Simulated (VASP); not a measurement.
# DyAgH2 (P1) in VASP: relaxation of cell and atoms with PBE

Aim: the relaxation of cell and atoms of DyAgH2 with PBE.

Program: VASP 6.6.1. These are calculated values, not measurements. Logs are shortened: lines on timing, memory, paths and dates and some standing lists are left out, and cuts for length are marked.

## (1) The cell of the first run

The typed cell holds 8 atoms: a = 4.343 Å, b = 4.453 Å, c = 6.538 Å, α = 110.95°, β = 110.01°, γ = 89.45°.

## (2) Relaxation of cell and atoms, PBE

Contents of INCAR:

```
SYSTEM = DyAgH2
  PREC = Accurate
  ENCUT = 500
  EDIFF = 1E-7
  ISMEAR = 0
  SIGMA = 0.2
  LREAL = .False.
  LASPH = .True.
  NELM = 200
  ALGO = Normal
  ISIF = 3
  LWAVE = .False.
  LCHARG = .False.
  GGA = PE
  IBRION = 2
  NSW = 80
  EDIFFG = -0.025
  GGA_COMPAT = .False.
  NELMIN = 4
  LMAXMIX = 6
```

Contents of KPOINTS:

```
regular mesh
0
Gamma
  6 6 6
  0 0 0
```

Contents of POSCAR:

```
DyAgH2
1.0
    0.0209091387     -4.3429143376     -0.0170241909
    4.4532021075     -0.0209091387     -0.0354498829
   -2.2822946543      2.2036369976      5.7169921978
Dy Ag H
2 2 4
Direct
   -0.0035007045      0.0152880437      0.0190759633
    0.7260823457      0.2467056259      0.4973955416
    0.4915176825      0.5104023568     -0.0003230300
    0.2625225682      0.7217150582      0.4917156925
    0.1927055878      0.1963948804      0.3986888306
    0.8059525695      0.7943624441      0.6001842576
    0.5526122551      0.0542179963      0.0841953609
    0.9721076957      0.4609135947      0.9090673835
```

Potentials or basis: VASP PAW PBE potentials, release 64 (Dy_3, Ag, H), 4f in core.

Run with:

```bash
cat potpaw_PBE.64/Dy_3/POTCAR potpaw_PBE.64/Ag/POTCAR potpaw_PBE.64/H/POTCAR > POTCAR
mpirun -np 1 vasp_std > vasp.out
```

OUTCAR:

```text
SYSTEM = DyAgH2
   PREC = Accurate
   ENCUT = 500
   EDIFF = 1E-7
   ISMEAR = 0
   LREAL = .False.
   LASPH = .True.
   NELM = 200
   ISIF = 3
   GGA = PE
   IBRION = 2
   NSW = 80
   EDIFFG = -0.025
   NELMIN = 4

 ion  position               nearest neighbor table
   1  0.996  0.015  0.019-   7 2.10   5 2.16   7 2.30   8 2.30   8 2.33   3 3.10   3 3.10   3 3.10
                             3 3.16   4 3.38   2 3.44   2 3.52   4 3.61   4 3.62   2 3.70   2 3.72
   2  0.726  0.247  0.497-   5 2.17   6 2.28   5 2.31   6 2.33   8 2.35   4 2.91   4 3.08   4 3.18
                             4 3.28   1 3.44   1 3.52   3 3.54   3 3.57   3 3.61   3 3.67   1 3.70
   3  0.492  0.510  1.000-   8 2.12   1 3.10   1 3.10   1 3.10   1 3.16   4 3.50   2 3.54   2 3.57
                             4 3.59   4 3.60   2 3.61   2 3.67
   4  0.263  0.722  0.492-   5 2.19   6 2.21   2 2.91   2 3.08   2 3.18   2 3.28   1 3.38   3 3.50
                             3 3.59   3 3.60   1 3.61   1 3.62
   5  0.193  0.196  0.399-   1 2.16   2 2.17   4 2.19   2 2.31
   6  0.806  0.794  0.600-   4 2.21   2 2.28   2 2.33
   7  0.553  0.054  0.084-   1 2.10   1 2.30
   8  0.972  0.461  0.909-   3 2.12   1 2.30   1 2.33   2 2.35

  LATTYP: Found a triclinic cell.
 ALAT       =     8.9263743508
 B/A-ratio  =     0.4865355034
 C/A-ratio  =     1.6065333839
 COS(alpha) =     0.0002458100
 COS(beta)  =     0.6516670815
 COS(gamma) =     0.7323805865

  Lattice vectors:

 A1 = (  -2.1499983145,  -6.5256421965,  -5.6985665058)
 A2 = (   0.0209091387,  -4.3429143376,  -0.0170241909)
 A3 = (  -8.8159261526,  -0.0016322415, -11.3106105560)

Analysis of symmetry for initial positions (statically):
=====================================================================
 Subroutine PRICEL returns:
 Original cell was already a primitive cell.

 Routine SETGRP: Setting up the symmetry group for a
 triclinic supercell.

 Subroutine GETGRP returns: Found  1 space group operations
 (whereof  1 operations were pure point group operations)
 out of a pool of  2 trial point group operations.

The static configuration has the point symmetry C_1 .

Analysis of symmetry for dynamics (positions and initial velocities):
=====================================================================
 Subroutine PRICEL returns:
 Original cell was already a primitive cell.

 Routine SETGRP: Setting up the symmetry group for a
 triclinic supercell.

 Subroutine GETGRP returns: Found  1 space group operations
 (whereof  1 operations were pure point group operations)
 out of a pool of  2 trial point group operations.

The dynamic configuration has the point symmetry C_1 .

 Subroutine INISYM returns: Found  1 space group operations
 (whereof  1 operations are pure point group operations),
 and found     1 'primitive' translations

----------------------------------------------------------------------------------------

                                     Primitive cell

  volume of cell :     110.0474

  direct lattice vectors                    reciprocal lattice vectors
     0.020909139 -4.342914338 -0.017024191    -0.000376371 -0.230609794  0.088739195
     4.453202108 -0.020909139 -0.035449883     0.225274619  0.000733167  0.089649838
    -2.282294654  2.203636998  5.716992198     0.001395760 -0.000682169  0.175737303

  length of vectors
     4.342998038  4.453392291  6.538263125     0.247094443  0.242458831  0.175744170

  position of ions in fractional coordinates (direct lattice)
     0.996499296  0.015288044  0.019075963
     0.726082346  0.246705626  0.497395542
     0.491517683  0.510402357  0.999676970
     0.262522568  0.721715058  0.491715693
     0.192705588  0.196394880  0.398688831
     0.805952570  0.794362444  0.600184258
     0.552612255  0.054217996  0.084195361
     0.972107696  0.460913595  0.909067384

  ion indices of the primitive-cell ions
   primitive index   ion index
                 1           1
                 2           2
                 3           3
                 4           4
                 5           5
                 6           6
                 7           7
                 8           8

----------------------------------------------------------------------------------------

 KPOINTS: regular mesh

Automatic generation of k-mesh.
 Grid dimensions read from file:
 generate k-points for:    6    6    6

 Generating k-lattice:

  Cartesian coordinates                     Fractional coordinates (reciprocal lattice)
    -0.000062729 -0.038434966  0.014789866     0.166666667  0.000000000  0.000000000
     0.037545770  0.000122195  0.014941640    -0.000000000  0.166666667 -0.000000000
     0.000232627 -0.000113695  0.029289550     0.000000000  0.000000000  0.166666667

  Length of vectors
     0.041182407  0.040409805  0.029290695

  Shift w.r.t. Gamma in fractional coordinates (k-lattice)
     0.000000000  0.000000000  0.000000000

 Subroutine IBZKPT returns following result:
 ===========================================

 Found    112 irreducible k-points:

 Following reciprocal coordinates:
            Coordinates               Weight
  0.000000  0.000000  0.000000      1.000000
  0.166667  0.000000 -0.000000      2.000000
  0.333333  0.000000 -0.000000      2.000000
  0.500000  0.000000 -0.000000      1.000000
 -0.000000  0.166667  0.000000      2.000000
  0.166667  0.166667 -0.000000      2.000000
[... 16 lines left out ...]
  0.333333  0.000000  0.166667      2.000000
  0.500000  0.000000  0.166667      2.000000
 [... further k-points ...]
   k-points           NKPTS =    112   k-points in BZ     NKDIM =    112   number of bands    NBANDS=     27
   number of dos      NEDOS =    301   number of ions     NIONS =      8
   total plane-waves  NPLWV =  49152
   dimension x,y,z NGX =    32 NGY =   32 NGZ =   48
   dimension x,y,z NGXF=    64 NGYF=   64 NGZF=   96
   ions per type =               2   2   4
   NGX,Y,Z   is equivalent  to a cutoff of  12.25, 11.95, 12.20 a.u.
   NGXF,Y,Z  is equivalent  to a cutoff of  24.50, 23.89, 24.41 a.u.
 SYSTEM =  DyAgH2
   PREC   = accura    normal or accurate (medium, high low for compatibility)
   ISTART =      0    job   : 0-new  1-cont  2-samecut
   ICHARG =      2    charge: 1-file 2-atom 10-const
   ISPIN  =      1    spin polarized calculation?
   LNONCOLLINEAR =      F non collinear calculations
   LSORBIT =      F    spin-orbit coupling
   LASPH  =      T    aspherical Exc in radial PAW
   ENCUT  =  500.0 eV  36.75 Ry    6.06 a.u.   7.92  8.12 11.92*2*pi/ulx,y,z
   NELM   =    200;   NELMIN=  4; NELMDL= -5     # of ELM steps
   EDIFF  = 0.1E-06   stopping-criterion for ELM
   LREAL  =      F    real-space projection
   EDIFFG = -.3E-01   stopping-criterion for IOM
   NSW    =     80    number of steps for IOM
   IBRION =      2    ionic relax: 0-MD 1-quasi-New 2-CG
   NFREE  =      1    steps in history (QN), initial steepest desc. (CG)
   ISIF   =      3    stress and relaxation
   ISYM   =      2    0-nonsym 1-usesym 2-fastsym
   POTIM  = 0.5000    time-step for ionic-motion
   TEBEG  =    0.0;   TEEND  =   0.0 temperature during run
   PSTRESS=    0.0 pullay stress
   NELECT =      44.0000    total number of electrons
   NUPDOWN=      -1.0000    fix difference up-down
   EMIN   =  10.00;   EMAX   =-10.00  energy-range for DOS
   EFERMI =   0.00;   METHOD = LEGACY
   ISMEAR =     0;   SIGMA  =   0.20  broadening in eV -4-tet -1-fermi 0-gaus
   EFERMI_NEDOS =   21; number of points for ismear=-14 and -15
   IALGO  =     38    algorithm
   IMIX   =      4    mixing-type and parameters
     AMIX     =   0.40;   BMIX     =  1.00
     AMIX_MAG =   1.60;   BMIX_MAG =  1.00
  volume/ion in A,a.u.               =      13.76        92.83
  Fermi-wavevector in a.u.,A,eV,Ry     =   1.206051  2.279106 19.790485  1.454560
  Thomas-Fermi vector in A             =   2.341730
   LORBIT       =      0    0 simple, 1 ext, 2 COOP (PROOUT), +10 PAW based schemes
   GGA     = PE    functional components
   LHFCALC =     F    Hartree Fock is set to
   AEXX    =    0.0000 exact exchange contribution
   IVDW    =     0    specifies the selected vdW correction
   LEPSILON=     F    determine dielectric tensor
   LRPA    =     F    only Hartree local field effects (RPA)
 conjugate gradient relaxation of ions
 non-spin polarized calculation
 Gauss-broadening in eV      SIGMA  =   0.20
  energy-cutoff  :      500.00
  volume of cell :      110.05
 maximum number of plane-waves:      2816
   NGX = 15   NGY = 17   NGZ = 23

--------------------------------------- Ionic step        1  -------------------------------------------

 number of electron      44.0000004 magnetization

 Free energy of the ion-electron system (eV)
  ---------------------------------------------------
  ext. energy  EPLUGINS =         0.00000000
  ---------------------------------------------------
  free energy    TOTEN  =       -30.36730948 eV

  energy without entropy =      -30.31725593  energy(sigma->0) =      -30.34228271

------------------------ aborting loop because EDIFF is reached ----------------------------------------

  FORCE on cell =-STRESS in cart. coord.  units (eV):
  Direction    XX          YY          ZZ          XY          YZ          ZX
  --------------------------------------------------------------------------------------
  -------------------------------------------------------------------------------------
  Total       -2.2938021     -0.2252062     -2.5651250      0.5539040     -0.2938075      0.2441579
  in kB      -33.3953983     -3.2787699    -37.3455816      8.0642719     -4.2775347      3.5546881
  external PRESSURE =     -24.6732499 kB  Pullay stress =       0.0000000 kB
[... 107 lines left out ...]
  FREE ENERGIE OF THE ION-ELECTRON SYSTEM (eV)
  ---------------------------------------------------
  free  energy   TOTEN  =       -30.5947779617 eV

  energy  without entropy=      -30.5422826047  energy(sigma->0) =      -30.56853028

[... ionic steps 4 to 9 ...]

--------------------------------------- Ionic step       10  -------------------------------------------

 number of electron      44.0000000 magnetization

------------------------ aborting loop because EDIFF is reached ----------------------------------------
[... 79 lines left out ...]
--------------------------------------- Ionic step       12  -------------------------------------------

 number of electron      43.9999997 magnetization

 Free energy of the ion-electron system (eV)
  ---------------------------------------------------
  ext. energy  EPLUGINS =         0.00000000
  ---------------------------------------------------
  free energy    TOTEN  =       -30.62837280 eV

  energy without entropy =      -30.57808525  energy(sigma->0) =      -30.60322903

 E-fermi :   5.0527     XC(G=0): -10.7948

 val. band max:        5.0455139364   @ k =  -0.1667   0.3333   0.1667
 cond. band min:       5.0610392323   @ k =   0.5000   0.3333   0.0000
 fundamental gap:      0.0155252959
 Fermi energy:         5.0527234173

 k-point     1 :       0.0000    0.0000    0.0000
  band No.  band energies     occupation
      1     -18.6740      2.00000
      2     -18.4280      2.00000
      3     -18.4240      2.00000
      4     -18.3485      2.00000
      5     -18.3445      2.00000
      6     -18.1896      2.00000
[... 709 lines left out ...]
     26       7.2863      0.00000
     27       7.6556      0.00000

 [... further k-points ...]

------------------------ aborting loop because EDIFF is reached ----------------------------------------

  FORCE on cell =-STRESS in cart. coord.  units (eV):
  Direction    XX          YY          ZZ          XY          YZ          ZX
  --------------------------------------------------------------------------------------
  -------------------------------------------------------------------------------------
  Total       -0.0333642      0.0199760     -0.0170020     -0.0171154      0.0055485      0.0308642
  in kB       -0.5066780      0.3033605     -0.2581971     -0.2599189      0.0842602      0.4687118
  external PRESSURE =      -0.1538382 kB  Pullay stress =       0.0000000 kB
[... 23 lines left out ...]
  FREE ENERGIE OF THE ION-ELECTRON SYSTEM (eV)
  ---------------------------------------------------
  free  energy   TOTEN  =       -30.6283728003 eV

  energy  without entropy=      -30.5780852498  energy(sigma->0) =      -30.60322903

 reached required accuracy - stopping structural energy minimisation
```

Run time: 25 min. Hardware: 1 thread of AMD EPYC 9R45 (Zen 5), shared host; peak memory 0.42 GiB.

Results:

| Property | Result |
| --- | --- |
| Free energy | -30.6284 eV |
| Relaxed volume | 13.19 Å³/atom |
| Relaxed cell | a = 4.348 Å, b = 4.341 Å, c = 6.393 Å, α = 110.27°, β = 109.85°, γ = 90.03° |
| Space group after relaxing (to 0.1 Å) | C2 (No. 5) |
| Energy gained by relaxing | 32.6 meV/atom |
| Ionic steps | 12 |
| Pressure after relaxing | 0.0 GPa |
| Largest force after relaxing | 0.020 eV/Å |
| Band gap on the k mesh | zero (bands 22 and 23 overlap by 1.63 eV) |

Forces in eV/Å, atoms in the order of the input:
```
Dy  -0.010 -0.001  0.003
Dy   0.016  0.011 -0.005
Ag  -0.002 -0.002  0.013
Ag   0.001 -0.016 -0.002
H    0.005 -0.007 -0.002
H    0.008  0.005 -0.017
H   -0.012 -0.003  0.000
H   -0.005  0.013  0.011
```

Step by step:
```csv
step,energy change (eV),largest force (eV/Å),pressure (GPa),volume (Å³)
1,0.0000,1.1839,-2.47,110.05
2,-0.1801,0.6055,-0.82,106.70
3,-0.2275,0.2486,1.05,103.96
4,-0.2426,0.1671,0.12,105.10
5,-0.2457,0.1340,-0.50,105.93
6,-0.2540,0.0927,-0.25,105.64
7,-0.2581,0.0854,0.10,105.24
8,-0.2596,0.0362,0.01,105.40
9,-0.2599,0.0423,-0.05,105.50
10,-0.2604,0.0275,0.02,105.42
11,-0.2607,0.0343,0.13,105.30
12,-0.2611,0.0200,-0.02,105.50
```

Final structure:
```
Dy Ag H
1.0
    -0.00080   -4.34778    0.00071
     4.34119    0.00114   -0.01768
    -2.19248    2.17251    5.59821
Dy Ag H
2 2 4
Direct
  0.99771 0.00225 0.00057
  0.74743 0.24626 0.50049
  0.49944 0.50234 0.00245
  0.24361 0.74460 0.49422
  0.19602 0.19585 0.39830
  0.80715 0.79911 0.60489
  0.54868 0.06021 0.10285
  0.95996 0.44937 0.89622
```

Caveat: spin-orbit coupling is left out, which moves the levels of the heavy elements; the 4f electrons are frozen in the core, so they carry no moment and show no levels.
